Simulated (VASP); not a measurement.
# Sc in VASP: single point with PBEsol+D3(BJ)

Aim: the single point of Sc with PBEsol+D3(BJ).

Program: VASP 6.6.1. These are calculated values, not measurements. Logs are shortened: lines on timing, memory, paths and dates and some standing lists are left out, and cuts for length are marked.

## Step 1: The cell of the first run

The cell holds a slab with vacuum, 3 atoms: a = 3.124 Å, b = 3.124 Å, c = 25.048 Å, α = 90.00°, β = 90.00°, γ = 120.00°.

## Step 2: Single point, PBEsol+D3(BJ)

File INCAR:

```
PREC = Accurate
ENCUT = 400
EDIFF = 1E-6
ISMEAR = 1
SIGMA = 0.1
LREAL = False
LASPH = True
NELM = 120
ALGO = Normal
ISIF = 2
LWAVE = False
LCHARG = False
LDIPOL = True
IDIPOL = 3
DIPOL = 0.5 0.5 0.381
GGA = PS
IVDW = 12
NBANDS = 24
GGA_COMPAT = False
NELMDL = -8
```

File KPOINTS:

```
Automatic mesh
0
Gamma
  12 12 1
```

File POSCAR:

```
Sc
1.0
    3.1238470844      0.0000000000      0.0000000000
   -1.5619235422      2.7053309326      0.0000000000
    0.0000000000      0.0000000000     25.0476862197
Sc
3
Direct
    0.3333333333      0.6666666667      0.2794669311
    0.6666666667      0.3333333333      0.3798516143
    0.3333333333      0.6666666667      0.4841879536
```

Potentials or basis: VASP PAW PBE potentials, release 64 (Sc_sv).

The run is started by

```
> cat potpaw_PBE.64/Sc_sv/POTCAR > POTCAR
> mpirun -np 1 vasp_std > vasp.out
```

OUTCAR:

```text
PREC = Accurate
   ENCUT = 400
   EDIFF = 1E-6
   ISMEAR = 1
   LREAL = False
   LASPH = True
   NELM = 120
   ISIF = 2
   GGA = PS
   IVDW = 12
   NELMDL = -8
 IVDW          = 12

 ion  position               nearest neighbor table
   1  0.333  0.667  0.279-   2 3.09   2 3.09   2 3.09
   2  0.667  0.333  0.380-   1 3.09   1 3.09   1 3.09   3 3.18   3 3.18   3 3.18
   3  0.333  0.667  0.484-   2 3.18   2 3.18   2 3.18

  LATTYP: Found a hexagonal cell.
 ALAT       =     3.1238470844
 C/A-ratio  =     8.0182177754

  Lattice vectors:

 A1 = (   3.1238470844,   0.0000000000,   0.0000000000)
 A2 = (  -1.5619235422,   2.7053309326,   0.0000000000)
 A3 = (   0.0000000000,   0.0000000000,  25.0476862197)

Analysis of symmetry for initial positions (statically):
=====================================================================
 Subroutine PRICEL returns:
 Original cell was already a primitive cell.

 Routine SETGRP: Setting up the symmetry group for a
 hexagonal supercell.

 Subroutine GETGRP returns: Found  6 space group operations
 (whereof  6 operations were pure point group operations)
 out of a pool of 24 trial point group operations.

The static configuration has the point symmetry C_3v.

Analysis of symmetry for dynamics (positions and initial velocities):
=====================================================================
 Subroutine PRICEL returns:
 Original cell was already a primitive cell.

 Routine SETGRP: Setting up the symmetry group for a
 hexagonal supercell.

 Subroutine GETGRP returns: Found  6 space group operations
 (whereof  6 operations were pure point group operations)
 out of a pool of 24 trial point group operations.

The dynamic configuration has the point symmetry C_3v.

 Subroutine INISYM returns: Found  6 space group operations
 (whereof  6 operations are pure point group operations),
 and found     1 'primitive' translations

----------------------------------------------------------------------------------------

                                     Primitive cell

  volume of cell :     211.6790

  direct lattice vectors                    reciprocal lattice vectors
     3.123847084  0.000000000  0.000000000     0.320118102  0.184820272  0.000000000
    -1.561923542  2.705330933  0.000000000     0.000000000  0.369640545  0.000000000
     0.000000000  0.000000000 25.047686220     0.000000000  0.000000000  0.039923847

  length of vectors
     3.123847084  3.123847084 25.047686220     0.369640545  0.369640545  0.039923847

  position of ions in fractional coordinates (direct lattice)
     0.333333333  0.666666667  0.279466931
     0.666666667  0.333333333  0.379851614
     0.333333333  0.666666667  0.484187954

  ion indices of the primitive-cell ions
   primitive index   ion index
                 1           1
                 2           2
                 3           3

----------------------------------------------------------------------------------------

 KPOINTS: Automatic mesh

Automatic generation of k-mesh.
 Grid dimensions read from file:
 generate k-points for:   12   12    1

 Generating k-lattice:

  Cartesian coordinates                     Fractional coordinates (reciprocal lattice)
     0.026676509  0.015401689  0.000000000     0.083333333  0.000000000  0.000000000
     0.000000000  0.030803379  0.000000000     0.000000000  0.083333333  0.000000000
     0.000000000  0.000000000  0.039923847     0.000000000  0.000000000  1.000000000

  Length of vectors
     0.030803379  0.030803379  0.039923847

  Shift w.r.t. Gamma in fractional coordinates (k-lattice)
     0.000000000  0.000000000  0.000000000

 Subroutine IBZKPT returns following result:
 ===========================================

 Found     19 irreducible k-points:

 Following reciprocal coordinates:
            Coordinates               Weight
  0.000000  0.000000  0.000000      1.000000
  0.083333  0.000000  0.000000      6.000000
  0.166667 -0.000000  0.000000      6.000000
  0.250000 -0.000000  0.000000      6.000000
  0.333333  0.000000  0.000000      6.000000
  0.416667 -0.000000  0.000000      6.000000
[... 11 lines left out ...]
  0.333333  0.250000  0.000000     12.000000
  0.333333  0.333333  0.000000      2.000000
   k-points           NKPTS =     19   k-points in BZ     NKDIM =     19   number of bands    NBANDS=     24
   number of dos      NEDOS =    301   number of ions     NIONS =      3
   total plane-waves  NPLWV =  67200
   dimension x,y,z NGX =    20 NGY =   20 NGZ =  168
   dimension x,y,z NGXF=    40 NGYF=   40 NGZF=  336
   ions per type =               3
   NGX,Y,Z   is equivalent  to a cutoff of  10.64, 10.64, 11.15 a.u.
   NGXF,Y,Z  is equivalent  to a cutoff of  21.29, 21.29, 22.30 a.u.
 SYSTEM =  unknown system
   PREC   = accura    normal or accurate (medium, high low for compatibility)
   ISTART =      0    job   : 0-new  1-cont  2-samecut
   ICHARG =      2    charge: 1-file 2-atom 10-const
   ISPIN  =      1    spin polarized calculation?
   LNONCOLLINEAR =      F non collinear calculations
   LSORBIT =      F    spin-orbit coupling
   LASPH  =      T    aspherical Exc in radial PAW
   ENCUT  =  400.0 eV  29.40 Ry    5.42 a.u.   5.09  5.09 40.85*2*pi/ulx,y,z
   NELM   =    120;   NELMIN=  2; NELMDL= -8     # of ELM steps
   EDIFF  = 0.1E-05   stopping-criterion for ELM
   LREAL  =      F    real-space projection
   EDIFFG = 0.1E-04   stopping-criterion for IOM
   NSW    =      0    number of steps for IOM
   IBRION =     -1    ionic relax: 0-MD 1-quasi-New 2-CG
   NFREE  =      0    steps in history (QN), initial steepest desc. (CG)
   ISIF   =      2    stress and relaxation
   ISYM   =      2    0-nonsym 1-usesym 2-fastsym
   POTIM  = 0.5000    time-step for ionic-motion
   TEBEG  =    0.0;   TEEND  =   0.0 temperature during run
   PSTRESS=    0.0 pullay stress
   NELECT =      33.0000    total number of electrons
   NUPDOWN=      -1.0000    fix difference up-down
   EMIN   =  10.00;   EMAX   =-10.00  energy-range for DOS
   EFERMI =   0.00;   METHOD = LEGACY
   ISMEAR =     1;   SIGMA  =   0.10  broadening in eV -4-tet -1-fermi 0-gaus
   EFERMI_NEDOS =   21; number of points for ismear=-14 and -15
   IALGO  =     38    algorithm
   IMIX   =      4    mixing-type and parameters
     AMIX     =   0.40;   BMIX     =  1.00
     AMIX_MAG =   1.60;   BMIX_MAG =  1.00
  volume/ion in A,a.u.               =      70.56       476.16
  Fermi-wavevector in a.u.,A,eV,Ry     =   0.881090  1.665018 10.562467  0.776319
  Thomas-Fermi vector in A             =   2.001539
   LORBIT       =      0    0 simple, 1 ext, 2 COOP (PROOUT), +10 PAW based schemes
   GGA     = PS    functional components
   LHFCALC =     F    Hartree Fock is set to
   AEXX    =    0.0000 exact exchange contribution
   IVDW    =    12    specifies the selected vdW correction
   LEPSILON=     F    determine dielectric tensor
   LRPA    =     F    only Hartree local field effects (RPA)
 non-spin polarized calculation
 Methfessel and Paxton  Order N= 1 SIGMA  =   0.10
  energy-cutoff  :      400.00
  volume of cell :      211.68
 maximum number of plane-waves:      3875
   NGX = 11   NGY = 11   NGZ = 81

 dipolmoment           0.000000      0.000000     -0.014064 electrons x Angstroem

 number of electron      32.9999996 magnetization

 dipolmoment           0.000000      0.000000      0.004514 electrons x Angstroem

 Free energy of the ion-electron system (eV)
  ---------------------------------------------------
  ext. energy  EPLUGINS =         0.00000000
  ---------------------------------------------------
  free energy    TOTEN  =       -18.16175184 eV

  energy without entropy =      -18.16068778  energy(sigma->0) =      -18.16139715

 E-fermi :  -1.0443     XC(G=0):  -4.0408

 val. band max:       -1.0669897664   @ k =   0.2500   0.0833   0.0000
 cond. band min:      -1.0404115634   @ k =   0.0000   0.0000   0.0000
 fundamental gap:      0.0265782030
 Fermi energy:        -1.0443295750

 k-point     1 :       0.0000    0.0000    0.0000
  band No.  band energies     occupation
      1     -50.3323      2.00000
      2     -50.2400      2.00000
      3     -49.7257      2.00000
      4     -29.1549      2.00000
      5     -29.0596      2.00000
      6     -28.8030      2.00000
[... 16 lines left out ...]
     23       0.6124     -0.00000
     24       1.0204      0.00000

 k-point     2 :       0.0833    0.0000    0.0000
  band No.  band energies     occupation
      1     -50.3276      2.00000
      2     -50.2352      2.00000
      3     -49.7211      2.00000
      4     -29.1475      2.00000
      5     -29.0550      2.00000
      6     -28.8360      2.00000
[... 16 lines left out ...]
     23       0.7421     -0.00000
     24       0.9229     -0.00000

 k-point     3 :       0.1667   -0.0000    0.0000
  band No.  band energies     occupation
      1     -50.3148      2.00000
      2     -50.2222      2.00000
      3     -49.7087      2.00000
      4     -29.1276      2.00000
      5     -29.0426      2.00000
      6     -28.9246      2.00000
[... 16 lines left out ...]
     23       0.9777      0.00000
     24       1.1132      0.00000

 k-point     4 :       0.2500   -0.0000    0.0000
  band No.  band energies     occupation
      1     -50.2973      2.00000
      2     -50.2044      2.00000
      3     -49.6917      2.00000
      4     -29.1032      2.00000
      5     -29.0482      2.00000
      6     -29.0201      2.00000
[... 16 lines left out ...]
     23       1.1821      0.00000
     24       1.5260      0.00000

 k-point     5 :       0.3333    0.0000    0.0000
  band No.  band energies     occupation
      1     -50.2798      2.00000
      2     -50.1865      2.00000
      3     -49.6747      2.00000
      4     -29.1635      2.00000
      5     -29.0915      2.00000
      6     -29.0678      2.00000
[... 16 lines left out ...]
     23       1.5231      0.00000
     24       1.6300      0.00000

 k-point     6 :       0.4167   -0.0000    0.0000
  band No.  band energies     occupation
      1     -50.2668      2.00000
      2     -50.1733      2.00000
      3     -49.6622      2.00000
      4     -29.2466      2.00000
      5     -29.1683      2.00000
      6     -29.0624      2.00000
[... 16 lines left out ...]
     23       1.5937      0.00000
     24       1.9112      0.00000
[... 244 lines left out ...]
 k-point    16 :       0.4167    0.1667    0.0000
  band No.  band energies     occupation
      1     -50.2580      2.00000
      2     -50.1644      2.00000
      3     -49.6536      2.00000
      4     -29.2370      2.00000
      5     -29.1584      2.00000
      6     -29.0526      2.00000
[... 16 lines left out ...]
     23       1.2362      0.00000
     24       2.1546      0.00000

 k-point    17 :       0.2500    0.2500    0.0000
  band No.  band energies     occupation
      1     -50.2622      2.00000
      2     -50.1686      2.00000
      3     -49.6576      2.00000
      4     -29.1881      2.00000
      5     -29.1092      2.00000
      6     -29.0555      2.00000
[... 16 lines left out ...]
     23       1.1569      0.00000
     24       1.7898      0.00000

 k-point    18 :       0.3333    0.2500    0.0000
  band No.  band energies     occupation
      1     -50.2557      2.00000
      2     -50.1620      2.00000
      3     -49.6513      2.00000
      4     -29.1918      2.00000
      5     -29.1131      2.00000
      6     -29.0545      2.00000
[... 16 lines left out ...]
     23       1.2484      0.00000
     24       2.0919      0.00000

 k-point    19 :       0.3333    0.3333    0.0000
  band No.  band energies     occupation
      1     -50.2533      2.00000
      2     -50.1595      2.00000
      3     -49.6490      2.00000
      4     -29.1379      2.00000
      5     -29.1297      2.00000
      6     -29.0580      2.00000
[... 16 lines left out ...]
     23       1.3263      0.00000
     24       2.1227      0.00000

------------------------ aborting loop because EDIFF is reached ----------------------------------------

 vacuum level on the upper side and lower side of the slab       (xc-potential included)        -0.212        -0.302

 Edisp (eV)   -0.87159

 E8    (eV) :    -0.6360

  FORCE on cell =-STRESS in cart. coord.  units (eV):
  Direction    XX          YY          ZZ          XY          YZ          ZX
  --------------------------------------------------------------------------------------
  -------------------------------------------------------------------------------------
  Total       0.84363     0.84363    -0.27379    -0.00000     0.00000    -0.00000
  in kB       6.38533     6.38533    -2.07227    -0.00000     0.00000    -0.00000
  external pressure =        3.57 kB  Pullay stress =        0.00 kB

 VOLUME and BASIS-vectors are now :
 -----------------------------------------------------------------------------
  energy-cutoff  :      400.00
  volume of cell :      211.68
      direct lattice vectors                 reciprocal lattice vectors
     3.123847084  0.000000000  0.000000000     0.320118102  0.184820272  0.000000000
    -1.561923542  2.705330933  0.000000000     0.000000000  0.369640545  0.000000000
     0.000000000  0.000000000 25.047686220     0.000000000  0.000000000  0.039923847

 POSITION                                       TOTAL-FORCE (eV/Angst)
 -----------------------------------------------------------------------------------
     -0.00000      1.80355      7.00000         0.000000      0.000000     -0.057358
      1.56192      0.90178      9.51440        -0.000000      0.000000      0.192810
     -0.00000      1.80355     12.12779        -0.000000      0.000000     -0.135452
 -----------------------------------------------------------------------------------
    total drift:                                0.000000     -0.000000      0.000397

  FREE ENERGIE OF THE ION-ELECTRON SYSTEM (eV)
  ---------------------------------------------------
  free  energy   TOTEN  =       -19.0333421945 eV

  energy  without entropy=      -19.0322781307  energy(sigma->0) =      -19.03298751

 vacuum level on the upper side and lower side of the slab         2.416         2.323
```

Run time: 3.1 min. Hardware: 1 thread of Intel Xeon 8481C, shared host; peak memory 0.27 GiB.

What came out:

| Quantity | Value |
| --- | --- |
| Free energy | -19.0333 eV |
| Largest force | 0.193 eV/Å |
| Band gap on the k mesh | zero (an odd number of electrons rules out a gap without spin polarisation) |
| Dispersion energy per atom | -0.291 eV |

Forces in eV/Å, atoms in the order of the input:
```
Sc   0.000  0.000 -0.057
Sc   0.000  0.000  0.193
Sc   0.000  0.000 -0.135
```

Caveat: the PAW data sets were made with another functional, which shifts forces and pressure a little.

The gap in the log of VASP goes by the Fermi energy; the results here count the filled bands.